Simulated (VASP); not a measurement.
# SiO2 (Im-3m) in VASP: further runs

Runs on SiO2. Level: r2SCAN. Tasks: single point.

All numbers are computed with VASP 6.6.1; they aren't measurements. Logs are shortened: lines on timing, memory, paths and dates and some standing lists are left out, and cuts for length are marked.

### 1 The cell of the first run

It takes space group Im-3m (No. 229, cubic). The conventional cell has a = 9.683 Å, b = 9.683 Å, c = 9.683 Å, α = 90.00°, β = 90.00°, γ = 90.00°. Si (site symmetry 3m) has 4 O at 1.56 to 1.59 Å within 2.1 Å. Within 2.1 Å of O (site symmetry -3m) lie 2 Si at 1.56 Å. Within 2.1 Å of O (site symmetry mm2) lie 2 Si at 1.59 Å.

### 2 Single point, r2SCAN (18.91 Å³/atom)

Input file POSCAR:

```
SiO2
1.0
   -4.8413942378      4.8413942378      4.8413942378
    4.8413942378     -4.8413942378      4.8413942378
    4.8413942378      4.8413942378     -4.8413942378
Si O
8 16
Direct
    0.3140906401      0.3140906401      0.3140906401
    0.0000000000      0.3140906401      0.0000000000
    0.0000000000      0.0000000000      0.3140906401
    0.3140906401      0.0000000000      0.0000000000
    0.0000000000      0.0000000000      0.6859093599
    0.6859093599      0.0000000000      0.0000000000
    0.0000000000      0.6859093599      0.0000000000
    0.6859093599      0.6859093599      0.6859093599
    0.5000000000      0.5000000000      0.5000000000
    0.0000000000      0.5000000000      0.0000000000
    0.0000000000      0.0000000000      0.5000000000
    0.5000000000      0.0000000000      0.0000000000
    0.1919187990      0.1919187990      0.3838375980
    0.1919187990      0.3838375980      0.1919187990
    0.8080812010      0.0000000000      0.1919187990
    0.0000000000      0.8080812010      0.1919187990
    0.3838375980      0.1919187990      0.1919187990
    0.1919187990      0.8080812010      0.0000000000
    0.8080812010      0.1919187990      0.0000000000
    0.1919187990      0.0000000000      0.8080812010
    0.6161624020      0.8080812010      0.8080812010
    0.8080812010      0.6161624020      0.8080812010
    0.0000000000      0.1919187990      0.8080812010
    0.8080812010      0.8080812010      0.6161624020
```

Input file INCAR.step1:

```
PREC = Accurate ; ENCUT = 520
ISMEAR = 0 ; SIGMA = 0.02
LREAL = Auto ; LASPH = T
NELM = 60 ; NBANDS = 82
GGA = PE ; ALGO = Normal
EDIFF = 1E-4 ; LWAVE = T
LCHARG = F
```

Input file INCAR.step2:

```
PREC = Accurate ; ENCUT = 520
EDIFF = 1E-6 ; ISMEAR = 0
SIGMA = 0.02 ; LREAL = Auto
LASPH = T ; NELM = 60
ALGO = Normal ; ISIF = 2
LWAVE = F ; LCHARG = F
METAGGA = R2SCAN ; LMIXTAU = T
NBANDS = 82 ; ISTART = 1
```

Input file KPOINTS:

```
regular mesh
0
Gamma
  4 4 4
```

Potentials or basis: VASP PAW PBE potentials, release 64 (Si, O).

On the command line:

```bash
cat potpaw_PBE.64/Si/POTCAR potpaw_PBE.64/O/POTCAR > POTCAR
cp INCAR.step1 INCAR
mpirun -np 1 vasp_std > vasp.out
cp INCAR.step2 INCAR
mpirun -np 1 vasp_std > vasp.out
```

OUTCAR:

```text
PREC = Accurate
   ENCUT = 520
   EDIFF = 1E-6
   ISMEAR = 0
   LREAL = Auto
   LASPH = T
   NELM = 60
   ISIF = 2
   METAGGA = R2SCAN
   ISTART = 1

 ion  position               nearest neighbor table
   1  0.314  0.314  0.314-   9 1.56  14 1.59  17 1.59  13 1.59   3 3.04   4 3.04   2 3.04   8 3.12

   2  0.000  0.314  0.000-  10 1.56  14 1.59  19 1.59  23 1.59   5 3.04   6 3.04   1 3.04   7 3.12

   3  0.000  0.000  0.314-  11 1.56  13 1.59  15 1.59  16 1.59   6 3.04   7 3.04   1 3.04   5 3.12

   4  0.314  0.000  0.000-  12 1.56  17 1.59  18 1.59  20 1.59   5 3.04   7 3.04   1 3.04   6 3.12

   5  0.000  0.000  0.686-  11 1.56  20 1.59  23 1.59  24 1.59   4 3.04   8 3.04   2 3.04   3 3.12

   6  0.686  0.000  0.000-  12 1.56  15 1.59  19 1.59  21 1.59   3 3.04   8 3.04   2 3.04   4 3.12

   7  0.000  0.686  0.000-  10 1.56  16 1.59  18 1.59  22 1.59   4 3.04   8 3.04   3 3.04   2 3.12

   8  0.686  0.686  0.686-   9 1.56  21 1.59  22 1.59  24 1.59   6 3.04   7 3.04   5 3.04   1 3.12

   9  0.500  0.500  0.500-   1 1.56   8 1.56
  10  0.000  0.500  0.000-   2 1.56   7 1.56
  11  0.000  0.000  0.500-   3 1.56   5 1.56
  12  0.500  0.000  0.000-   4 1.56   6 1.56
  13  0.192  0.192  0.384-   1 1.59   3 1.59
  14  0.192  0.384  0.192-   1 1.59   2 1.59
[... 8 lines left out ...]
  23  0.000  0.192  0.808-   2 1.59   5 1.59
  24  0.808  0.808  0.616-   5 1.59   8 1.59

  LATTYP: Found a body centered cubic cell.
 ALAT       =     9.6827884756

  Lattice vectors:

 A1 = (  -4.8413942378,   4.8413942378,   4.8413942378)
 A2 = (   4.8413942378,  -4.8413942378,   4.8413942378)
 A3 = (   4.8413942378,   4.8413942378,  -4.8413942378)

Analysis of symmetry for initial positions (statically):
=====================================================================
 Subroutine PRICEL returns:
 Original cell was already a primitive cell.

 Routine SETGRP: Setting up the symmetry group for a
 body centered cubic supercell.

 Subroutine GETGRP returns: Found 48 space group operations
 (whereof 48 operations were pure point group operations)
 out of a pool of 48 trial point group operations.

The static configuration has the point symmetry O_h .

Analysis of symmetry for dynamics (positions and initial velocities):
=====================================================================
 Subroutine PRICEL returns:
 Original cell was already a primitive cell.

 Routine SETGRP: Setting up the symmetry group for a
 body centered cubic supercell.

 Subroutine GETGRP returns: Found 48 space group operations
 (whereof 48 operations were pure point group operations)
 out of a pool of 48 trial point group operations.

The dynamic configuration has the point symmetry O_h .

 Subroutine INISYM returns: Found 48 space group operations
 (whereof 48 operations are pure point group operations),
 and found     1 'primitive' translations

----------------------------------------------------------------------------------------

                                     Primitive cell

  volume of cell :     453.9117

  direct lattice vectors                    reciprocal lattice vectors
    -4.841394238  4.841394238  4.841394238     0.000000000  0.103276035  0.103276035
     4.841394238 -4.841394238  4.841394238     0.103276035  0.000000000  0.103276035
     4.841394238  4.841394238 -4.841394238     0.103276035  0.103276035  0.000000000

  length of vectors
     8.385540799  8.385540799  8.385540799     0.146054369  0.146054369  0.146054369

  position of ions in fractional coordinates (direct lattice)
     0.314090640  0.314090640  0.314090640
     0.000000000  0.314090640  0.000000000
     0.000000000  0.000000000  0.314090640
     0.314090640  0.000000000  0.000000000
     0.000000000  0.000000000  0.685909360
     0.685909360  0.000000000  0.000000000
[... 16 lines left out ...]
     0.000000000  0.191918799  0.808081201
     0.808081201  0.808081201  0.616162402

  ion indices of the primitive-cell ions
   primitive index   ion index
                 1           1
                 2           2
                 3           3
                 4           4
                 5           5
                 6           6
[... 16 lines left out ...]
                23          23
                24          24

----------------------------------------------------------------------------------------

 KPOINTS: regular mesh

Automatic generation of k-mesh.
 Grid dimensions read from file:
 generate k-points for:    4    4    4

 Generating k-lattice:

  Cartesian coordinates                     Fractional coordinates (reciprocal lattice)
     0.000000000  0.025819009  0.025819009     0.250000000  0.000000000  0.000000000
     0.025819009  0.000000000  0.025819009     0.000000000  0.250000000  0.000000000
     0.025819009  0.025819009  0.000000000     0.000000000  0.000000000  0.250000000

  Length of vectors
     0.036513592  0.036513592  0.036513592

  Shift w.r.t. Gamma in fractional coordinates (k-lattice)
     0.000000000  0.000000000  0.000000000

 Subroutine IBZKPT returns following result:
 ===========================================

 Found      8 irreducible k-points:

 Following reciprocal coordinates:
            Coordinates               Weight
  0.000000  0.000000  0.000000      1.000000
  0.250000  0.000000  0.000000     12.000000
  0.500000  0.000000  0.000000      6.000000
  0.250000  0.250000  0.000000     24.000000
  0.250000  0.250000  0.250000      2.000000
 -0.250000  0.250000  0.250000      6.000000
  0.500000  0.500000  0.250000     12.000000
  0.500000  0.500000  0.500000      1.000000
   k-points           NKPTS =      8   k-points in BZ     NKDIM =      8   number of bands    NBANDS=     82
   number of dos      NEDOS =    301   number of ions     NIONS =     24
   total plane-waves  NPLWV = 262144
   dimension x,y,z NGX =    64 NGY =   64 NGZ =   64
   dimension x,y,z NGXF=   128 NGYF=  128 NGZF=  128
   ions per type =               8  16
   NGX,Y,Z   is equivalent  to a cutoff of  12.69, 12.69, 12.69 a.u.
   NGXF,Y,Z  is equivalent  to a cutoff of  25.38, 25.38, 25.38 a.u.
 SYSTEM =  unknown system
   PREC   = accura    normal or accurate (medium, high low for compatibility)
   ISTART =      1    job   : 0-new  1-cont  2-samecut
   ICHARG =      0    charge: 1-file 2-atom 10-const
[... 16 lines left out ...]
   PSTRESS=    0.0 pullay stress
   NELECT =     128.0000    total number of electrons
   NUPDOWN=      -1.0000    fix difference up-down
   EMIN   =  10.00;   EMAX   =-10.00  energy-range for DOS
   EFERMI =   0.00;   METHOD = LEGACY
   ISMEAR =     0;   SIGMA  =   0.02  broadening in eV -4-tet -1-fermi 0-gaus
   EFERMI_NEDOS =   21; number of points for ismear=-14 and -15
   IALGO  =     38    algorithm
   IMIX   =      4    mixing-type and parameters
     AMIX     =   0.40;   BMIX     =  1.00
     AMIX_MAG =   1.60;   BMIX_MAG =  1.00
  volume/ion in A,a.u.               =      18.91       127.63
  Fermi-wavevector in a.u.,A,eV,Ry     =   1.073547  2.028710 15.680756  1.152503
  Thomas-Fermi vector in A             =   2.209349
   LORBIT       =      0    0 simple, 1 ext, 2 COOP (PROOUT), +10 PAW based schemes
   METAGGA = R2SCAN    functional components
   LHFCALC =     F    Hartree Fock is set to
   AEXX    =    0.0000 exact exchange contribution
   IVDW    =     0    specifies the selected vdW correction
   LEPSILON=     F    determine dielectric tensor
   LRPA    =     F    only Hartree local field effects (RPA)
 non-spin polarized calculation
 Gauss-broadening in eV      SIGMA  =   0.02
  energy-cutoff  :      520.00
  volume of cell :      453.91
 maximum number of plane-waves:     12255
 NGX is ok and might be reduce to    64

 number of electron     128.0000005 magnetization

 Free energy of the ion-electron system (eV)
  ---------------------------------------------------
  ext. energy  EPLUGINS =         0.00000000
  ---------------------------------------------------
  free energy    TOTEN  =      -237.23808394 eV

  energy without entropy =     -237.23808394  energy(sigma->0) =     -237.23808394

 E-fermi :  -2.0864     XC(G=0):  -6.9382

 val. band max:       -2.2741136215   @ k =   0.0000   0.0000   0.0000
 cond. band min:       3.9671630920   @ k =   0.0000   0.0000   0.0000
 fundamental gap:      6.2412767134
 Fermi energy:        -2.0863500252

 k-point     1 :       0.0000    0.0000    0.0000
  band No.  band energies     occupation
      1     -22.9376      2.00000
      2     -21.9904      2.00000
      3     -21.9904      2.00000
      4     -21.9904      2.00000
      5     -21.9858      2.00000
      6     -21.9858      2.00000
[... 68 lines left out ...]
     75       8.0014      0.00000
     76       8.0014      0.00000

 k-point     2 :       0.2500    0.0000    0.0000
  band No.  band energies     occupation
      1     -22.8776      2.00000
      2     -22.2913      2.00000
      3     -22.2194      2.00000
      4     -21.9894      2.00000
      5     -21.9868      2.00000
      6     -21.7410      2.00000
[... 68 lines left out ...]
     75       8.3264      0.00000
     76       8.3307      0.00000

 k-point     3 :       0.5000    0.0000    0.0000
  band No.  band energies     occupation
      1     -22.7810      2.00000
      2     -22.4790      2.00000
      3     -22.3009      2.00000
      4     -21.9884      2.00000
      5     -21.9877      2.00000
      6     -21.6460      2.00000
[... 68 lines left out ...]
     75       8.3724      0.00000
     76       8.7803      0.00000

 k-point     4 :       0.2500    0.2500    0.0000
  band No.  band energies     occupation
      1     -22.7876      2.00000
      2     -22.4218      2.00000
      3     -22.3423      2.00000
      4     -22.1183      2.00000
      5     -21.8558      2.00000
      6     -21.5858      2.00000
[... 68 lines left out ...]
     75       8.3930      0.00000
     76       8.5402      0.00000

 k-point     5 :       0.2500    0.2500    0.2500
  band No.  band energies     occupation
      1     -22.7669      2.00000
      2     -22.3428      2.00000
      3     -22.3428      2.00000
      4     -22.3428      2.00000
      5     -21.5845      2.00000
      6     -21.5845      2.00000
[... 68 lines left out ...]
     75       8.4492      0.00000
     76       8.8335      0.00000

 k-point     6 :      -0.2500    0.2500    0.2500
  band No.  band energies     occupation
      1     -22.8150      2.00000
      2     -22.3418      2.00000
      3     -22.3418      2.00000
      4     -22.1482      2.00000
      5     -21.8335      2.00000
      6     -21.5870      2.00000
[... 68 lines left out ...]
     75       8.3961      0.00000
     76       8.3961      0.00000

 k-point     7 :       0.5000    0.5000    0.2500
  band No.  band energies     occupation
      1     -22.7074      2.00000
      2     -22.4785      2.00000
      3     -22.4112      2.00000
      4     -22.2036      2.00000
      5     -21.7744      2.00000
      6     -21.4957      2.00000
[... 68 lines left out ...]
     75       8.5652      0.00000
     76       8.7800      0.00000

 k-point     8 :       0.5000    0.5000    0.5000
  band No.  band energies     occupation
      1     -22.5196      2.00000
      2     -22.4778      2.00000
      3     -22.4778      2.00000
      4     -22.4778      2.00000
      5     -21.4617      2.00000
      6     -21.4004      2.00000
[... 68 lines left out ...]
     75       8.7265      0.00000
     76       8.8286      0.00000
 [bands above 76 left out]

------------------------ aborting loop because EDIFF is reached ----------------------------------------

  FORCE on cell =-STRESS in cart. coord.  units (eV):
  Direction    XX          YY          ZZ          XY          YZ          ZX
  --------------------------------------------------------------------------------------
  -------------------------------------------------------------------------------------
  Total       20.3971920     20.3971920     20.3971920      0.0000000     -0.0000000      0.0000000
  in kB       71.9962090     71.9962090     71.9962090      0.0000000     -0.0000000      0.0000000
  external PRESSURE =      71.9962090 kB  Pullay stress =       0.0000000 kB

 VOLUME and BASIS-vectors are now :
 -----------------------------------------------------------------------------
  energy-cutoff  :      520.00
  volume of cell :      453.91
      direct lattice vectors                 reciprocal lattice vectors
    -4.841394238  4.841394238  4.841394238     0.000000000  0.103276035  0.103276035
     4.841394238 -4.841394238  4.841394238     0.103276035  0.000000000  0.103276035
     4.841394238  4.841394238 -4.841394238     0.103276035  0.103276035  0.000000000

 POSITION                                       TOTAL-FORCE (eV/Angst)
 -----------------------------------------------------------------------------------
      1.52064      1.52064      1.52064         0.061515      0.061515      0.061515
      1.52064     -1.52064      1.52064         0.061515     -0.061515      0.061515
      1.52064      1.52064     -1.52064         0.061515      0.061515     -0.061515
     -1.52064      1.52064      1.52064        -0.061515      0.061515      0.061515
      3.32076      3.32076     -3.32076        -0.061515     -0.061515      0.061515
     -3.32076      3.32076      3.32076         0.061515     -0.061515     -0.061515
[... 16 lines left out ...]
      4.84139      2.98309     -2.98309         0.000000      0.012777     -0.012777
      2.98309      2.98309      4.84139         0.012777      0.012777     -0.000000
 -----------------------------------------------------------------------------------
    total drift:                               -0.000000     -0.000000      0.000000

  FREE ENERGIE OF THE ION-ELECTRON SYSTEM (eV)
  ---------------------------------------------------
  free  energy   TOTEN  =      -237.2380839401 eV

  energy  without entropy=     -237.2380839401  energy(sigma->0) =     -237.23808394
```

Wall time 45 min (1 thread of Intel Xeon 6975P-C (Granite Rapids), shared host); peak memory 0.72 GiB.

What came out:

- Free energy: -237.2381 eV
- Pressure: 7.2 GPa
- Largest force: 0.107 eV/Å
- Band gap on the k mesh: 6.24 eV

Forces on the atoms (eV/Å):
```
Si   0.062  0.062  0.062
Si   0.062 -0.062  0.062
Si   0.062  0.062 -0.062
Si  -0.062  0.062  0.062
Si  -0.062 -0.062  0.062
Si   0.062 -0.062 -0.062
Si  -0.062  0.062 -0.062
Si  -0.062 -0.062 -0.062
O    0.000  0.000  0.000
O    0.000  0.000  0.000
O    0.000  0.000  0.000
O    0.000  0.000  0.000
O   -0.013 -0.013  0.000
O   -0.013  0.000 -0.013
O   -0.013  0.000  0.013
O    0.000 -0.013  0.013
O    0.000 -0.013 -0.013
O    0.013 -0.013  0.000
O   -0.013  0.013  0.000
O    0.013  0.000 -0.013
O    0.000  0.013  0.013
O    0.013  0.000  0.013
O    0.000  0.013 -0.013
O    0.013  0.013  0.000
```

Caveat: the cell stands under pressure; the PAW data sets were made with another functional, which shifts forces and pressure a little.

### 3 Single point, r2SCAN (19.52 Å³/atom)

This run uses another cell than the first one, of 19.52 Å³/atom.

Input file POSCAR:

```
SiO2
1.0
   -4.8923600277      4.8923600277      4.8923600277
    4.8923600277     -4.8923600277      4.8923600277
    4.8923600277      4.8923600277     -4.8923600277
Si O
8 16
Direct
    0.3139456127      0.3139456127      0.3139456127
    0.0000000000      0.3139456127      0.0000000000
    0.0000000000      0.0000000000      0.3139456127
    0.3139456127      0.0000000000      0.0000000000
    0.0000000000      0.0000000000      0.6860543873
    0.6860543873      0.0000000000      0.0000000000
    0.0000000000      0.6860543873      0.0000000000
    0.6860543873      0.6860543873      0.6860543873
    0.5000000000      0.5000000000      0.5000000000
    0.0000000000      0.5000000000      0.0000000000
    0.0000000000      0.0000000000      0.5000000000
    0.5000000000      0.0000000000      0.0000000000
    0.1903726892      0.1903726892      0.3807453784
    0.1903726892      0.3807453784      0.1903726892
    0.8096273108      0.0000000000      0.1903726892
    0.0000000000      0.8096273108      0.1903726892
    0.3807453784      0.1903726892      0.1903726892
    0.1903726892      0.8096273108      0.0000000000
    0.8096273108      0.1903726892      0.0000000000
    0.1903726892      0.0000000000      0.8096273108
    0.6192546216      0.8096273108      0.8096273108
    0.8096273108      0.6192546216      0.8096273108
    0.0000000000      0.1903726892      0.8096273108
    0.8096273108      0.8096273108      0.6192546216
```

Input file INCAR.step1:

```
SYSTEM = SiO2
PREC = Accurate
ENCUT = 520
ISMEAR = 0
SIGMA = 0.02
LREAL = Auto
LASPH = .TRUE.
NELM = 60
NBANDS = 82
GGA = PE
ALGO = Normal
EDIFF = 1E-4
LWAVE = .TRUE.
LCHARG = .FALSE.
```

Input file INCAR.step2:

```
SYSTEM = SiO2
PREC = Accurate
ENCUT = 520
EDIFF = 1E-6
ISMEAR = 0
SIGMA = 0.02
LREAL = Auto
LASPH = .TRUE.
NELM = 60
ALGO = Normal
ISIF = 2
LWAVE = .FALSE.
LCHARG = .FALSE.
METAGGA = R2SCAN
LMIXTAU = .TRUE.
NBANDS = 82
ISTART = 1
```

Input file KPOINTS:

```
regular mesh
0
G
  4 4 4
  0 0 0
```

Potentials or basis: VASP PAW PBE potentials, release 64 (Si, O).

On the command line:

```bash
cat potpaw_PBE.64/Si/POTCAR potpaw_PBE.64/O/POTCAR > POTCAR
cp INCAR.step1 INCAR
mpirun -np 1 vasp_std > vasp.out
cp INCAR.step2 INCAR
mpirun -np 1 vasp_std > vasp.out
```

Wall time 56 min (1 thread of Intel Xeon 6975P-C (Granite Rapids), shared host); peak memory 0.72 GiB.

It converged, with:

| Item | Value |
| --- | --- |
| Free energy | -237.7319 eV |
| Pressure | 3.4 GPa |
| Largest force | 0.087 eV/Å |
| Band gap on the k mesh | 6.28 eV |

Forces in eV/Å, atoms in the order of the input:
```
Si   0.051  0.051  0.051
Si   0.051 -0.051  0.051
Si   0.051  0.051 -0.051
Si  -0.051  0.051  0.051
Si  -0.051 -0.051  0.051
Si   0.051 -0.051 -0.051
Si  -0.051  0.051 -0.051
Si  -0.051 -0.051 -0.051
O    0.000  0.000  0.000
O    0.000  0.000  0.000
O    0.000  0.000  0.000
O    0.000  0.000  0.000
O   -0.008 -0.008  0.000
O   -0.008  0.000 -0.008
O   -0.008  0.000  0.008
O    0.000 -0.008  0.008
O    0.000 -0.008 -0.008
O    0.008 -0.008  0.000
O   -0.008  0.008  0.000
O    0.008  0.000 -0.008
O    0.000  0.008  0.008
O    0.008  0.000  0.008
O    0.000  0.008 -0.008
O    0.008  0.008  0.000
```

Levels at points of the mesh, in eV from the valence-band top:
| k point | band 61 | band 62 | band 63 | band 64 | band 65 | band 66 | band 67 | band 68 |
| --- | --- | --- | --- | --- | --- | --- | --- | --- |
| (0.00, 0.00, 0.00) | -0.10 | -0.10 | -0.10 | 0.00 | 6.28 | 8.16 | 9.48 | 9.48 |
| (0.50, 0.00, 0.00) | -0.41 | -0.32 | -0.20 | -0.01 | 6.92 | 7.78 | 8.43 | 9.13 |
| (0.50, 0.50, 0.50) | -0.74 | -0.14 | -0.14 | -0.02 | 7.24 | 8.59 | 8.59 | 8.59 |

Caveat: the cell stands under pressure; the PAW data sets were made with another functional, which shifts forces and pressure a little. A k mesh can miss the band edges.
